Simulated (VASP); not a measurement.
# W in VASP: further runs, part 2 of 2

VASP 6.6.1.

**5. Single point, PBEsol (strain +0.015 along x and y, -0.015 along z)**

Input file INCAR:

```
ALGO = Fast
EDIFF = 1E-7
ENCUT = 520
GGA = PS
ISIF = 2
ISMEAR = 0
LASPH = True
LCHARG = True
LELF = True
LREAL = False
LVHAR = True
LWAVE = False
NBANDS = 13
NELM = 100
PREC = Accurate
SIGMA = 0.15
```

Input file KPOINTS:

```
k-points
0
Gamma
  20 20 20
```

Input file POSCAR:

```
W
1.0
    0.0000000000      2.0604500000      1.9995500000
    2.0604500000      0.0000000000      1.9995500000
    2.0604500000      2.0604500000      0.0000000000
W
1
Direct
    0.0000000000      0.0000000000      0.0000000000
```

Run with:

```bash
$ cat potpaw_PBE.64/W_sv/POTCAR > POTCAR
$ mpirun -np 1 vasp_std > vasp.out
```

Wall time 2 min (1 thread of Intel Xeon Platinum 8259CL at 2.50GHz (Skylake/Cascade Lake), shared host); peak memory 0.25 GiB.

The run converged. Its results:

| Item | Value |
| --- | --- |
| Free energy | -13.2764 eV |
| Pressure | -15.7 GPa |
| Band gap on the k mesh | zero (bands 7 and 8 overlap by 3.75 eV) |

Stress tensor (GPa, compression positive):
```
-12.51   0.00   0.00
  0.00 -12.51   0.00
  0.00   0.00 -22.20
```

Levels at points of the mesh, in eV from the Fermi level:
```tsv
k point	band 4	band 5	band 6	band 7	band 8	band 9	band 10	band 11
(0.00, 0.00, 0.00)	-37.38	-8.85	-0.67	-0.67	-0.29	2.14	2.68	12.77
(0.50, 0.00, 0.00)	-37.51	-5.45	-0.98	-0.54	0.54	4.65	4.92	9.76
(0.50, 0.50, 0.00)	-37.81	-5.26	-4.39	3.25	4.72	5.50	5.50	11.12
(0.50, 0.00, 0.50)	-37.73	-5.30	-4.30	2.67	4.73	5.26	5.68	11.37
```

Caveat: the cell differs from its parent crystal (strain +0.015 along x and y, -0.015 along z); the stress differs along the axes, from -22 to -13 GPa; the PAW data sets were made with another functional, which shifts forces and pressure a little; spin-orbit coupling is left out, which moves the levels of the heavy elements.

**6. Single point, PBEsol (strain -0.030 along x and y, -0.015 along z)**

Input file INCAR:

```
ALGO = Normal ; EDIFF = 1E-6
ENCUT = 520 ; GGA = PS
ISIF = 2 ; ISMEAR = 0
LASPH = True ; LCHARG = True
LELF = True ; LREAL = False
LVHAR = True ; LWAVE = False
NBANDS = 13 ; NELM = 80
PREC = Accurate ; SIGMA = 0.15
```

KPOINTS is that of step 5.

Input file POSCAR:

```
W
1.0
    0.0000000000      1.9691000000      1.9995500000
    1.9691000000      0.0000000000      1.9995500000
    1.9691000000      1.9691000000      0.0000000000
W
1
Direct
    0.0000000000      0.0000000000      0.0000000000
```

Potentials or basis: VASP PAW PBE potentials, release 64 (W_sv).

Run with:

```bash
$ cat potpaw_PBE.64/W_sv/POTCAR > POTCAR
$ mpirun -np 1 vasp_std > vasp.out
```

OUTCAR:

```text
EDIFF = 1E-6
   ENCUT = 520
   GGA = PS
   ISIF = 2
   ISMEAR = 0
   LASPH = True
   LREAL = False
   NELM = 80
   PREC = Accurate

 ion  position               nearest neighbor table
   1  0.000  0.000  0.000-

  LATTYP: Found a body centered tetragonal cell.
 ALAT       =     2.7847279257
 C/A-ratio  =     1.4360828443

  Lattice vectors:

 A1 = (  -1.9691000000,   0.0000000000,   1.9995500000)
 A2 = (   1.9691000000,   0.0000000000,   1.9995500000)
 A3 = (   0.0000000000,   1.9691000000,  -1.9995500000)

Analysis of symmetry for initial positions (statically):
=====================================================================
 Subroutine PRICEL returns:
 Original cell was already a primitive cell.

 Routine SETGRP: Setting up the symmetry group for a
 body centered tetragonal supercell.

 Subroutine GETGRP returns: Found 16 space group operations
 (whereof 16 operations were pure point group operations)
 out of a pool of 16 trial point group operations.

The static configuration has the point symmetry D_4h.

Analysis of symmetry for dynamics (positions and initial velocities):
[... 161 lines left out ...]
 cond. band min:      11.1181709471   @ k =  -0.4500   0.1500   0.0000
 fundamental gap:      0.0046386204
 Fermi energy:        11.1170189057

 k-point     1 :       0.0000    0.0000    0.0000
  band No.  band energies     occupation
      1     -62.4084      2.00000
      2     -25.9644      2.00000
      3     -25.9493      2.00000
      4     -25.9493      2.00000
      5       1.8121      2.00000
      6      10.3350      2.00000
      7      10.5506      2.00000
      8      10.5506      2.00000
      9      13.6896      0.00000
     10      14.0201      0.00000
     11      24.0095      0.00000
     12      29.1160      0.00000
     13      29.6548      0.00000
[... 354 lines left out ...]
  band No.  band energies     occupation
      1     -62.2914      2.00000
      2     -27.1282      2.00000
      3     -26.1642      2.00000
      4     -26.0828      2.00000
      5       5.1861      2.00000
      6      10.2885      2.00000
      7      10.3361      2.00000
      8      10.6753      1.99997
      9      15.0112      0.00000
     10      16.0321      0.00000
     11      22.9693      0.00000
     12      26.4538      0.00000
     13      31.8684      0.00000

 [... further k-points ...]
[... 5 lines left out ...]
  --------------------------------------------------------------------------------------
  -------------------------------------------------------------------------------------
  Total        0.8316219      0.8316219      1.3212710      0.0000000      0.0000000      0.0000000
  in kB       85.9287886     85.9287886    136.5226363      0.0000000      0.0000000      0.0000000
  external PRESSURE =     102.7934045 kB  Pullay stress =       0.0000000 kB

 VOLUME and BASIS-vectors are now :
 -----------------------------------------------------------------------------
  energy-cutoff  :      520.00
  volume of cell :       15.51
      direct lattice vectors                 reciprocal lattice vectors
     0.000000000  1.969100000  1.999550000    -0.253923112  0.253923112  0.250056263
     1.969100000  0.000000000  1.999550000     0.253923112 -0.253923112  0.250056263
     1.969100000  1.969100000  0.000000000     0.253923112  0.253923112 -0.250056263

 POSITION                                       TOTAL-FORCE (eV/Angst)
 -----------------------------------------------------------------------------------
      0.00000      0.00000      0.00000         0.000000      0.000000      0.000000
 -----------------------------------------------------------------------------------
    total drift:                               -0.000000      0.000000     -0.000000

  FREE ENERGIE OF THE ION-ELECTRON SYSTEM (eV)
  ---------------------------------------------------
  free  energy   TOTEN  =       -13.3016662042 eV

  energy  without entropy=      -13.2878470302  energy(sigma->0) =      -13.29475662
```

It took 79 s on 1 thread of Intel Xeon Platinum 8259CL at 2.50GHz (Skylake/Cascade Lake), shared host; peak memory 0.24 GiB.

What came out:

```yaml
Free_energy: -13.3017 eV
Pressure: 10.3 GPa
Band_gap_on_the_k_mesh: zero (bands 7 and 8 overlap by 4.07 eV)
```

Caveat: the cell differs from its parent crystal (strain -0.030 along x and y, -0.015 along z); the stress differs along the axes, from 9 to 14 GPa; the PAW data sets were made with another functional, which shifts forces and pressure a little; spin-orbit coupling is left out, which moves the levels of the heavy elements.

**7. Single point, PBEsol (strain +0.000 along x and y, -0.015 along z)**

Input file INCAR:

```
PREC = Accurate ; ENCUT = 520
EDIFF = 1E-7 ; ISMEAR = 0
SIGMA = 0.15 ; LREAL = False
LASPH = True ; NELM = 80
ALGO = Fast ; ISIF = 2
LWAVE = False ; LCHARG = False
GGA = PS ; NBANDS = 13
```

Input file KPOINTS:

```
regular mesh
0
Gamma
  20 20 20
```

Input file POSCAR:

```
W
1.0
    0.0000000000      2.0300000000      1.9995500000
    2.0300000000      0.0000000000      1.9995500000
    2.0300000000      2.0300000000      0.0000000000
W
1
Direct
    0.0000000000      0.0000000000      0.0000000000
```

Run with:

```bash
$ cat potpaw_PBE.64/W_sv/POTCAR > POTCAR
$ mpirun -np 1 vasp_std > vasp.out
```

It took 2 min on 1 thread of Intel Xeon Platinum 8259CL at 2.50GHz (Skylake/Cascade Lake), shared host; peak memory 0.25 GiB.

It converged, with:

| Quantity | Value |
| --- | --- |
| Free energy | -13.3058 eV |
| Pressure | -8.2 GPa |
| Band gap on the k mesh | zero (bands 7 and 8 overlap by 3.78 eV) |

Stress tensor (GPa, compression positive):
```
 -6.42   0.00   0.00
  0.00  -6.42   0.00
  0.00   0.00 -11.76
```

Levels at points of the mesh, in eV from the Fermi level:
| k point | band 4 | band 5 | band 6 | band 7 | band 8 | band 9 | band 10 | band 11 |
| --- | --- | --- | --- | --- | --- | --- | --- | --- |
| (0.00, 0.00, 0.00) | -37.27 | -8.99 | -0.62 | -0.62 | -0.43 | 2.39 | 2.68 | 12.82 |
| (0.50, 0.00, 0.00) | -37.41 | -5.59 | -0.90 | -0.67 | 0.64 | 4.94 | 5.08 | 10.21 |
| (0.50, 0.50, 0.00) | -37.71 | -5.46 | -4.52 | 3.24 | 4.95 | 5.76 | 5.76 | 11.54 |
| (0.50, 0.00, 0.50) | -37.66 | -5.48 | -4.48 | 2.94 | 4.97 | 5.63 | 5.86 | 11.66 |

Caveat: the cell differs from its parent crystal (strain +0.000 along x and y, -0.015 along z); the stress differs along the axes, from -12 to -6 GPa; the PAW data sets were made with another functional, which shifts forces and pressure a little; spin-orbit coupling is left out, which moves the levels of the heavy elements.

**8. Summary**

```tsv
cell	gap on the mesh (eV)	pressure (GPa)
a = 2.957 Å, angles 60.0°, 1 atom	none	-30.5
a = 2.893, b = 2.893, c = 2.828 Å, angles 60.7, 60.7, 58.5°, 1 atom	none	-12.0
a = 2.892, b = 2.892, c = 2.871 Å, angles 60.2, 60.2, 59.5°, 1 atom	none	-15.8
a = 2.871, b = 2.871, c = 2.914 Å, angles 59.5, 59.5, 61.0°, 1 atom	none	-15.7
a = 2.806, b = 2.806, c = 2.785 Å, angles 60.3, 60.3, 59.5°, 1 atom	none	10.3
a = 2.849, b = 2.849, c = 2.871 Å, angles 59.8, 59.8, 60.5°, 1 atom	none	-8.2
```

Alike in all rows: task single point; level PBEsol; potentials or basis VASP PAW PBE potentials, release 64 (W_sv); no spin polarisation; k mesh 20 × 20 × 20; cutoff (eV) 520; smearing gaussian 0.15 eV.

Caveats: the PAW data sets were made with another functional, which shifts forces and pressure a little; spin-orbit coupling is left out, which moves the levels of the heavy elements; the cell stands under tension (at least some runs); the stress differs along the axes, from -15 to -5 GPa (at least some runs); the stress differs along the axes, from -22 to -13 GPa (at least some runs); the stress differs along the axes, from 9 to 14 GPa (at least some runs); the stress differs along the axes, from -12 to -6 GPa (at least some runs).

Absolute energies hang on the potentials; compare differences alone.
